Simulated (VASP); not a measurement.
# PbS (I4/mmm) in VASP: notebook

Runs on PbS. Level: PBE. Tasks: single point.

Program: VASP 6.6.1. These are calculated values, not measurements. Logs are shortened: lines on timing, memory, paths and dates and some standing lists are left out, and cuts for length are marked.

## 1. The cell of the first run

The structure is tetragonal, space group I4/mmm (No. 139). The conventional cell has a = 4.231 Å, b = 4.231 Å, c = 6.017 Å, α = 90.00°, β = 90.00°, γ = 90.00°. Pb (site symmetry 4/mmm) has 6 S at 2.99 to 3.01 Å within 3.9 Å. S (site symmetry 4/mmm) has 6 Pb at 2.99 to 3.01 Å within 3.9 Å.

## 2. Single point, PBE

File INCAR:

```
SYSTEM = PbS
ALGO = Normal
EDIFF = 1E-6
ENCUT = 500
GGA = PE
GGA_COMPAT = .FALSE.
ISIF = 2
ISMEAR = 0
LASPH = .TRUE.
LCHARG = .FALSE.
LREAL = .FALSE.
LWAVE = .FALSE.
NBANDS = 28
NELM = 120
PREC = Accurate
SIGMA = 0.02
```

File KPOINTS:

```
k-points
0
G
  8 8 6
  0 0 0
```

File POSCAR:

```
PbS
1.0
    4.2309295315      0.0000000000      0.0000000000
    0.0000000000      4.2309295315      0.0000000000
    0.0000000000      0.0000000000      6.0169216365
Pb S
2 2
Direct
    0.0000000000      0.0000000000      0.0000000000
    0.5000000000      0.5000000000      0.5000000000
    0.5000000000      0.5000000000      0.0000000000
    0.0000000000      0.0000000000      0.5000000000
```

Potentials or basis: VASP PAW PBE potentials, release 64 (Pb_d, S).

Launch:

```
$ cat potpaw_PBE.64/Pb_d/POTCAR potpaw_PBE.64/S/POTCAR > POTCAR
$ mpirun -np 1 vasp_std > vasp.out
```

OUTCAR:

```text
SYSTEM = PbS
   EDIFF = 1E-6
   ENCUT = 500
   GGA = PE
   ISIF = 2
   ISMEAR = 0
   LASPH = .TRUE.
   LREAL = .FALSE.
   NELM = 120
   PREC = Accurate

 ion  position               nearest neighbor table
   1  0.000  0.000  0.000-   3 2.99   3 2.99   3 2.99   3 2.99   4 3.01   4 3.01
   2  0.500  0.500  0.500-   4 2.99   4 2.99   4 2.99   4 2.99   3 3.01   3 3.01
   3  0.500  0.500  0.000-   1 2.99   1 2.99   1 2.99   1 2.99   2 3.01   2 3.01
   4  0.000  0.000  0.500-   2 2.99   2 2.99   2 2.99   2 2.99   1 3.01   1 3.01

  LATTYP: Found a simple tetragonal cell.
 ALAT       =     4.2309295315
 C/A-ratio  =     1.4221275944

  Lattice vectors:

 A1 = (   4.2309295315,   0.0000000000,   0.0000000000)
 A2 = (   0.0000000000,   4.2309295315,   0.0000000000)
 A3 = (   0.0000000000,   0.0000000000,   6.0169216365)

Analysis of symmetry for initial positions (statically):
=====================================================================
 Subroutine PRICEL returns following result:

  LATTYP: Found a body centered tetragonal cell.
 ALAT       =     4.2309295315
 C/A-ratio  =     1.4221275944

  Lattice vectors:

 A1 = (   2.1154647658,  -2.1154647658,  -3.0084608183)
 A2 = (  -2.1154647658,   2.1154647658,  -3.0084608182)
 A3 = (   2.1154647658,   2.1154647657,   3.0084608182)

   2 primitive cells build up your supercell.

 Routine SETGRP: Setting up the symmetry group for a
 simple tetragonal supercell.

 Subroutine GETGRP returns: Found 16 space group operations
 (whereof 16 operations were pure point group operations)
 out of a pool of 16 trial point group operations.

The static configuration has the point symmetry D_4h.

Analysis of symmetry for dynamics (positions and initial velocities):
=====================================================================
 Subroutine PRICEL returns following result:

  LATTYP: Found a body centered tetragonal cell.
 ALAT       =     4.2309295315
 C/A-ratio  =     1.4221275944

  Lattice vectors:

 A1 = (   2.1154647658,  -2.1154647658,  -3.0084608183)
 A2 = (  -2.1154647658,   2.1154647658,  -3.0084608182)
 A3 = (   2.1154647658,   2.1154647657,   3.0084608182)

   2 primitive cells build up your supercell.

 Routine SETGRP: Setting up the symmetry group for a
 simple tetragonal supercell.

 Subroutine GETGRP returns: Found 16 space group operations
 (whereof 16 operations were pure point group operations)
 out of a pool of 16 trial point group operations.

The dynamic configuration has the point symmetry D_4h.

 Subroutine INISYM returns: Found 16 space group operations
 (whereof 16 operations are pure point group operations),
 and found     2 'primitive' translations

----------------------------------------------------------------------------------------

                                     Primitive cell

  volume of cell :      53.8537

  direct lattice vectors                    reciprocal lattice vectors
     2.115464766 -2.115464766 -3.008460818     0.236354681  0.000000000 -0.166197943
    -2.115464766  2.115464766 -3.008460818     0.000000000  0.236354681 -0.166197943
     2.115464766  2.115464766  3.008460818     0.236354681  0.236354681  0.000000000

  length of vectors
     4.242784327  4.242784327  4.242784327     0.288938214  0.288938214  0.334255995

  position of ions in fractional coordinates (direct lattice)
     0.000000000  0.000000000  0.000000000
     0.500000000  0.500000000  0.000000000

  ion indices of the primitive-cell ions
   primitive index   ion index
                 1           1
                 2           4

----------------------------------------------------------------------------------------

 KPOINTS: k-points

Automatic generation of k-mesh.
 Grid dimensions read from file:
 generate k-points for:    8    8    6

 Generating k-lattice:

  Cartesian coordinates                     Fractional coordinates (reciprocal lattice)
     0.029544335  0.000000000  0.000000000     0.125000000  0.000000000  0.000000000
     0.000000000  0.029544335  0.000000000     0.000000000  0.125000000  0.000000000
     0.000000000  0.000000000  0.027699657     0.000000000  0.000000000  0.166666667

  Length of vectors
     0.029544335  0.029544335  0.027699657

  Shift w.r.t. Gamma in fractional coordinates (k-lattice)
     0.000000000  0.000000000  0.000000000

 Subroutine IBZKPT returns following result:
 ===========================================

 Found     60 irreducible k-points:

 Following reciprocal coordinates:
            Coordinates               Weight
  0.000000  0.000000  0.000000      1.000000
  0.125000  0.000000  0.000000      4.000000
  0.250000  0.000000  0.000000      4.000000
  0.375000  0.000000  0.000000      4.000000
  0.500000  0.000000  0.000000      2.000000
  0.125000  0.125000  0.000000      4.000000
[... 16 lines left out ...]
  0.375000  0.125000  0.166667     16.000000
  0.500000  0.125000  0.166667      8.000000
 [... further k-points ...]
   k-points           NKPTS =     60   k-points in BZ     NKDIM =     60   number of bands    NBANDS=     28
   number of dos      NEDOS =    301   number of ions     NIONS =      4
   total plane-waves  NPLWV =  49152
   dimension x,y,z NGX =    32 NGY =   32 NGZ =   48
   dimension x,y,z NGXF=    64 NGYF=   64 NGZF=   96
   ions per type =               2   2
   NGX,Y,Z   is equivalent  to a cutoff of  12.57, 12.57, 13.26 a.u.
   NGXF,Y,Z  is equivalent  to a cutoff of  25.15, 25.15, 26.52 a.u.
 SYSTEM =  PbS
   PREC   = accura    normal or accurate (medium, high low for compatibility)
   ISTART =      0    job   : 0-new  1-cont  2-samecut
   ICHARG =      2    charge: 1-file 2-atom 10-const
   ISPIN  =      1    spin polarized calculation?
   LNONCOLLINEAR =      F non collinear calculations
   LSORBIT =      F    spin-orbit coupling
   LASPH  =      T    aspherical Exc in radial PAW
   ENCUT  =  500.0 eV  36.75 Ry    6.06 a.u.   7.71  7.71 10.97*2*pi/ulx,y,z
   NELM   =    120;   NELMIN=  2; NELMDL= -5     # of ELM steps
   EDIFF  = 0.1E-05   stopping-criterion for ELM
   LREAL  =      F    real-space projection
   EDIFFG = 0.1E-04   stopping-criterion for IOM
   NSW    =      0    number of steps for IOM
   IBRION =     -1    ionic relax: 0-MD 1-quasi-New 2-CG
   NFREE  =      0    steps in history (QN), initial steepest desc. (CG)
   ISIF   =      2    stress and relaxation
   ISYM   =      2    0-nonsym 1-usesym 2-fastsym
   POTIM  = 0.5000    time-step for ionic-motion
   TEBEG  =    0.0;   TEEND  =   0.0 temperature during run
   PSTRESS=    0.0 pullay stress
   NELECT =      40.0000    total number of electrons
   NUPDOWN=      -1.0000    fix difference up-down
   EMIN   =  10.00;   EMAX   =-10.00  energy-range for DOS
   EFERMI =   0.00;   METHOD = LEGACY
   ISMEAR =     0;   SIGMA  =   0.02  broadening in eV -4-tet -1-fermi 0-gaus
   EFERMI_NEDOS =   21; number of points for ismear=-14 and -15
   IALGO  =     38    algorithm
   IMIX   =      4    mixing-type and parameters
     AMIX     =   0.40;   BMIX     =  1.00
     AMIX_MAG =   1.60;   BMIX_MAG =  1.00
  volume/ion in A,a.u.               =      26.93       181.71
  Fermi-wavevector in a.u.,A,eV,Ry     =   1.176737  2.223711 18.840132  1.384711
  Thomas-Fermi vector in A             =   2.313096
   LORBIT       =      0    0 simple, 1 ext, 2 COOP (PROOUT), +10 PAW based schemes
   GGA     = PE    functional components
   LHFCALC =     F    Hartree Fock is set to
   AEXX    =    0.0000 exact exchange contribution
   IVDW    =     0    specifies the selected vdW correction
   LEPSILON=     F    determine dielectric tensor
   LRPA    =     F    only Hartree local field effects (RPA)
 non-spin polarized calculation
 Gauss-broadening in eV      SIGMA  =   0.02
  energy-cutoff  :      500.00
  volume of cell :      107.71
 maximum number of plane-waves:      2760
 NGX is ok and might be reduce to    32

 number of electron      40.0000008 magnetization

 Free energy of the ion-electron system (eV)
  ---------------------------------------------------
  ext. energy  EPLUGINS =         0.00000000
  ---------------------------------------------------
  free energy    TOTEN  =       -17.53719215 eV

  energy without entropy =      -17.53719215  energy(sigma->0) =      -17.53719215

 E-fermi :   5.4992     XC(G=0):  -9.5337

 val. band max:        5.3799459002   @ k =   0.5000   0.0000   0.5000
 cond. band min:       5.8541469861   @ k =   0.5000   0.0000   0.5000
 fundamental gap:      0.4742010860
 Fermi energy:         5.4991823209

 k-point     1 :       0.0000    0.0000    0.0000
  band No.  band energies     occupation
      1     -11.4791      2.00000
      2     -11.3861      2.00000
      3     -11.3662      2.00000
      4     -11.3662      2.00000
      5     -11.3643      2.00000
      6     -11.3506      2.00000
[... 20 lines left out ...]
     27      10.9961      0.00000
     28      12.2310      0.00000

 k-point     2 :       0.1250    0.0000    0.0000
  band No.  band energies     occupation
      1     -11.4694      2.00000
      2     -11.3806      2.00000
      3     -11.3662      2.00000
      4     -11.3640      2.00000
      5     -11.3614      2.00000
      6     -11.3495      2.00000
[... 20 lines left out ...]
     27      10.9416      0.00000
     28      12.1836      0.00000

 k-point     3 :       0.2500    0.0000    0.0000
  band No.  band energies     occupation
      1     -11.4449      2.00000
      2     -11.3660      2.00000
      3     -11.3654      2.00000
      4     -11.3626      2.00000
      5     -11.3577      2.00000
      6     -11.3558      2.00000
[... 20 lines left out ...]
     27      11.6845      0.00000
     28      12.4801      0.00000

 k-point     4 :       0.3750    0.0000    0.0000
  band No.  band energies     occupation
      1     -11.4158      2.00000
      2     -11.3726      2.00000
      3     -11.3618      2.00000
      4     -11.3614      2.00000
      5     -11.3530      2.00000
      6     -11.3486      2.00000
[... 578 lines left out ...]
     27      11.5707      0.00000
     28      12.4096      0.00000

 k-point    23 :       0.3750    0.1250    0.1667
  band No.  band energies     occupation
      1     -11.4148      2.00000
      2     -11.3868      2.00000
      3     -11.3664      2.00000
      4     -11.3605      2.00000
      5     -11.3591      2.00000
      6     -11.3483      2.00000
[... 20 lines left out ...]
     27      11.7776      0.00000
     28      13.4337      0.00000

 k-point    24 :       0.5000    0.1250    0.1667
  band No.  band energies     occupation
      1     -11.4003      2.00000
      2     -11.4003      2.00000
      3     -11.3636      2.00000
      4     -11.3636      2.00000
      5     -11.3580      2.00000
      6     -11.3580      2.00000
[... 20 lines left out ...]
     27      12.4881      0.00000
     28      12.4881      0.00000

 [... further k-points ...]
[... 5 lines left out ...]
  --------------------------------------------------------------------------------------
  -------------------------------------------------------------------------------------
  Total        0.3528825      0.3528825     -0.0473056      0.0000000      0.0000000     -0.0000000
  in kB        5.2492193      5.2492193     -0.7036825      0.0000000      0.0000000     -0.0000000
  external PRESSURE =       3.2649187 kB  Pullay stress =       0.0000000 kB

 VOLUME and BASIS-vectors are now :
 -----------------------------------------------------------------------------
  energy-cutoff  :      500.00
  volume of cell :      107.71
      direct lattice vectors                 reciprocal lattice vectors
     4.230929532  0.000000000  0.000000000     0.236354681  0.000000000  0.000000000
     0.000000000  4.230929532  0.000000000     0.000000000  0.236354681  0.000000000
     0.000000000  0.000000000  6.016921637     0.000000000  0.000000000  0.166197943

 POSITION                                       TOTAL-FORCE (eV/Angst)
 -----------------------------------------------------------------------------------
      0.00000      0.00000      0.00000         0.000000     -0.000000     -0.000000
      2.11546      2.11546      3.00846        -0.000000      0.000000     -0.000000
      2.11546      2.11546      0.00000        -0.000000     -0.000000      0.000000
      0.00000      0.00000      3.00846         0.000000      0.000000      0.000000
 -----------------------------------------------------------------------------------
    total drift:                                0.000000      0.000000     -0.000000

  FREE ENERGIE OF THE ION-ELECTRON SYSTEM (eV)
  ---------------------------------------------------
  free  energy   TOTEN  =       -17.5371921523 eV

  energy  without entropy=      -17.5371921523  energy(sigma->0) =      -17.53719215
```

It took 2.8 min on 1 thread of Intel Xeon 8259CL, shared host; peak memory 0.3 GiB.

What came out:

```yaml
Free_energy: -17.5372 eV
Pressure: 0.3 GPa
Band_gap_on_the_k_mesh: 0.47 eV
```

Caveat: spin-orbit coupling is left out, which moves the levels of the heavy elements.

## 3. Single point, PBE

This run uses another cell than the first one, of 26.98 Å³/atom.

File INCAR:

```
PREC = Accurate ; ENCUT = 500
EDIFF = 1E-6 ; ISMEAR = 0
SIGMA = 0.02 ; LREAL = False
LASPH = True ; NELM = 120
ALGO = Normal ; ISIF = 2
LWAVE = False ; LCHARG = False
GGA = PE ; NBANDS = 28
GGA_COMPAT = False
```

File KPOINTS:

```
Automatic mesh
0
Gamma
  8 8 6
```

Edit POSCAR of step 2 so:

```diff
@@ -4,3 +4,3 @@
     0.0000000000      4.2309295315      0.0000000000
-    0.0000000000      0.0000000000      6.0169216365
+    0.0000000000      0.0000000000      6.0293007313
 Pb S
```

Potentials or basis: VASP PAW PBE potentials, release 64 (Pb_d, S).

Launch:

```
$ cat potpaw_PBE.64/Pb_d/POTCAR potpaw_PBE.64/S/POTCAR > POTCAR
$ mpirun -np 1 vasp_std > vasp.out
```

OUTCAR:

```text
PREC = Accurate
   ENCUT = 500
   EDIFF = 1E-6
   ISMEAR = 0
   LREAL = False
   LASPH = True
   NELM = 120
   ISIF = 2
   GGA = PE

 ion  position               nearest neighbor table
   1  0.000  0.000  0.000-   3 2.99   3 2.99   3 2.99   3 2.99   4 3.01   4 3.01
   2  0.500  0.500  0.500-   4 2.99   4 2.99   4 2.99   4 2.99   3 3.01   3 3.01
   3  0.500  0.500  0.000-   1 2.99   1 2.99   1 2.99   1 2.99   2 3.01   2 3.01
   4  0.000  0.000  0.500-   2 2.99   2 2.99   2 2.99   2 2.99   1 3.01   1 3.01

  LATTYP: Found a simple tetragonal cell.
 ALAT       =     4.2309295315
 C/A-ratio  =     1.4250534514

  Lattice vectors:

 A1 = (   4.2309295315,   0.0000000000,   0.0000000000)
 A2 = (   0.0000000000,   4.2309295315,   0.0000000000)
 A3 = (   0.0000000000,   0.0000000000,   6.0293007313)

Analysis of symmetry for initial positions (statically):
=====================================================================
 Subroutine PRICEL returns following result:

  LATTYP: Found a body centered tetragonal cell.
 ALAT       =     4.2309295315
 C/A-ratio  =     1.4250534514
[... 184 lines left out ...]
  ext. energy  EPLUGINS =         0.00000000
  ---------------------------------------------------
  free energy    TOTEN  =       -17.53700133 eV

  energy without entropy =      -17.53700133  energy(sigma->0) =      -17.53700133

 E-fermi :   5.4725     XC(G=0):  -9.5241

 val. band max:        5.3523883208   @ k =   0.5000   0.0000   0.5000
 cond. band min:       5.8327562257   @ k =   0.5000   0.0000   0.5000
 fundamental gap:      0.4803679049
 Fermi energy:         5.4725384681

 k-point     1 :       0.0000    0.0000    0.0000
  band No.  band energies     occupation
      1     -11.5011      2.00000
      2     -11.4087      2.00000
      3     -11.3897      2.00000
      4     -11.3897      2.00000
      5     -11.3872      2.00000
      6     -11.3747      2.00000
[... 733 lines left out ...]
     27      12.4609      0.00000
     28      12.4609      0.00000

 [... further k-points ...]
[... 5 lines left out ...]
  --------------------------------------------------------------------------------------
  -------------------------------------------------------------------------------------
  Total        0.3304692      0.3304692     -0.2170847      0.0000000      0.0000000      0.0000000
  in kB        4.9057234      4.9057234     -3.2225615      0.0000000      0.0000000      0.0000000
  external PRESSURE =       2.1962951 kB  Pullay stress =       0.0000000 kB

 VOLUME and BASIS-vectors are now :
 -----------------------------------------------------------------------------
  energy-cutoff  :      500.00
  volume of cell :      107.93
      direct lattice vectors                 reciprocal lattice vectors
     4.230929532  0.000000000  0.000000000     0.236354681  0.000000000  0.000000000
     0.000000000  4.230929532  0.000000000     0.000000000  0.236354681  0.000000000
     0.000000000  0.000000000  6.029300731     0.000000000  0.000000000  0.165856713

 POSITION                                       TOTAL-FORCE (eV/Angst)
 -----------------------------------------------------------------------------------
      0.00000      0.00000      0.00000         0.000000     -0.000000     -0.000000
      2.11546      2.11546      3.01465        -0.000000      0.000000      0.000000
      2.11546      2.11546      0.00000         0.000000      0.000000      0.000000
      0.00000      0.00000      3.01465         0.000000     -0.000000     -0.000000
 -----------------------------------------------------------------------------------
    total drift:                                0.000000      0.000000     -0.000000

  FREE ENERGIE OF THE ION-ELECTRON SYSTEM (eV)
  ---------------------------------------------------
  free  energy   TOTEN  =       -17.5370013279 eV

  energy  without entropy=      -17.5370013279  energy(sigma->0) =      -17.53700133
```

Run time: 3.1 min. Hardware: 1 thread of Intel Xeon 8259CL, shared host; peak memory 0.3 GiB.

Results:

- Free energy: -17.5370 eV
- Pressure: 0.2 GPa
- Band gap on the k mesh: 0.48 eV

Caveat: spin-orbit coupling is left out, which moves the levels of the heavy elements. A k mesh can miss the band edges.
